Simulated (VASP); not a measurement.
## SrTe: single point with PBE

The system is SrTe.

```
CELL_PARAMETERS angstrom
0.00000 3.35964 3.35964
3.35964 0.00000 3.35964
3.35964 3.35964 0.00000
ATOMIC_POSITIONS crystal
Sr 0.00000 0.00000 0.00000
Te 0.50000 0.50000 0.50000
```

* Program: VASP 6.6.1
* Task: single point
* Functional: PBE
* Potentials or basis: VASP PAW PBE potentials, release 64 (Sr_sv, Te)
* Cutoff: 500 eV
* k mesh: 8 × 8 × 8
* Occupations: gaussian, width 0.02 eV
* Spin: no spin polarisation
* Dipole correction: no
* Further INCAR settings: ALGO = Normal; EDIFF = 1e-06; NBANDS = 15

| Property | Result |
| --- | --- |
| Pressure | 0.1 GPa |
| Band gap on the k mesh | 1.76 eV (least direct gap 2.48 eV) |

Levels at points of the mesh, in eV from the valence-band top:
```tsv
k point	band 5	band 6	band 7	band 8	band 9	band 10	band 11	band 12
(0.00, 0.00, 0.00)	-9.90	0.00	0.00	0.00	2.74	3.29	3.29	3.29
(0.50, 0.00, 0.00)	-9.31	-2.75	-1.06	-1.06	3.85	5.11	5.29	5.29
(0.50, 0.50, 0.00)	-9.47	-1.93	-0.72	-0.72	1.76	3.81	4.79	5.99
```

Wall time 46 s on 1 thread of Intel Xeon 8259CL (shared host), peak memory 0.19 GiB.

Caveat: spin-orbit coupling is left out, which moves the levels of the heavy elements. A k mesh can miss the band edges.
